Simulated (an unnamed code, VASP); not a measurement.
**InGaN2: VASP beside the unnamed code**

Contents of POSCAR:

```
InGaN2
1.0
   -3.3670000000      0.0000000000      0.0000000000
    0.0000000000      5.8318150691      0.0000000000
    1.6835000000     -2.9159075345     -5.4440000000
In Ga N
2 2 4
Direct
    0.0000000000      0.3333333300      0.0000000000
    0.7500000000      0.4166666700      0.5000000000
    0.5000000000      0.8333333300      0.0000000000
    0.2500000000      0.9166666700      0.5000000000
    0.8115000000      0.1448333300      0.6230000000
    0.3115000000      0.6448333300      0.6230000000
    0.5615000000      0.2281666700      0.1230000000
    0.0615000000      0.7281666700      0.1230000000
```

INCAR.step1

```
PREC     = Accurate       # precision mode
ENCUT    = 660            # plane-wave cutoff, eV
ISMEAR   = 0              # smearing method
SIGMA    = 0.1            # smearing width, eV
LREAL    = False          # projectors in reciprocal space
LASPH    = True           # aspherical terms in the spheres
NELM     = 120            # most SCF steps
NBANDS   = 46             # bands
GGA      = PE             # functional
ALGO     = Normal         # electronic algorithm
EDIFF    = 1E-5           # SCF threshold, eV
LWAVE    = True           # write WAVECAR
LCHARG   = False          # write CHGCAR
GGA_COMPAT= False
```

Contents of INCAR.step2:

```
PREC     = Accurate       # precision mode
ENCUT    = 660            # plane-wave cutoff, eV
EDIFF    = 1E-6           # SCF threshold, eV
ISMEAR   = 0              # smearing method
SIGMA    = 0.1            # smearing width, eV
LREAL    = False          # projectors in reciprocal space
LASPH    = True           # aspherical terms in the spheres
NELM     = 120            # most SCF steps
ALGO     = Normal         # electronic algorithm
ISIF     = 2              # what is computed and relaxed
LWAVE    = False          # write WAVECAR
LCHARG   = False          # write CHGCAR
METAGGA  = R2SCAN         # meta-GGA
LMIXTAU  = True         
NBANDS   = 46             # bands
ISTART   = 1            
GGA_COMPAT= False
```

File KPOINTS:

```
regular mesh
0
Gamma
  6 6 6
```

Input for the unnamed code:

```yaml
crystal:
  lattice:
    - [-3.367, 0.0, 0.0]
    - [0.0, 5.8318150691, 0.0]
    - [1.6835, -2.9159075345, -5.444]
  atoms:
    - { symbol: In, position: [0.0, 0.33333333, 0.0] }
    - { symbol: Ga, position: [0.5, 0.83333333, 0.0] }
    - { symbol: In, position: [0.75, 0.41666667, 0.5] }
    - { symbol: Ga, position: [0.25, 0.91666667, 0.5] }
    - { symbol: "N", position: [0.8115, 0.14483333, 0.623] }
    - { symbol: "N", position: [0.3115, 0.64483333, 0.623] }
    - { symbol: "N", position: [0.5615, 0.22816667, 0.123] }
    - { symbol: "N", position: [0.0615, 0.72816667, 0.123] }
basis:
  ecutwfc: 500
kpoints:
  mp_grid: { grid: [6, 6, 6] }
hamiltonian:
  xc: r2scan
  pseudopotentials: { kind: paw, paw: { folder: soft_1 } }
scf:
  occupations: { method: gaussian, width: 0.1 }
output:
  forces: true
  stress: true
  eigenvalues: true
```

Alike in both runs: task single point; functional r2SCAN; k mesh 6 × 6 × 6; occupations gaussian, width 0.1 eV; no spin polarisation.

```csv
,VASP,unnamed code
version,VASP 6.6.1,unnamed code
potentials or method,"VASP PAW PBE potentials, release 64 (In_d, Ga_d, N), cutoff 660 eV","scalar-relativistic, plane waves, PAW"
valence electrons in the cell,72,72
```

```csv
,VASP,unnamed code,unnamed code less VASP
gap on the k mesh at the Fermi level (eV),0.85,0.83,-0.016
least direct gap on the mesh (eV),0.85,0.83,-0.016
pressure (GPa),4.5,3.9,-0.59
rms of the force components (eV/Å),1.147,1.150,+0.0027
```

VASP's potentials were made for PBE, not for r2SCAN. With one functional, cell and mesh, what is left measures potentials, basis and numerics.

Time and hardware:

|  | VASP | unnamed code |
| --- | --- | --- |
| wall time | not given | 3.1 s |
| run on | 1 core | 8 threads |
| processor | AMD EPYC 7R13 (Zen 3) | AMD EPYC 9R45 (Zen 5) |
| launch command | `mpirun -np 1 vasp_std > vasp.out` | `dft run input.yaml --threads 8 --pin off --max-ram 22528MiB --backend cpu --events-out ev --progress --plain --runs-dir out` |

Each time is that of a single run on a shared host, so it is rough. A run may also have computed things that aren't shown. The unnamed code was a development build. These times show the scale of the cost.
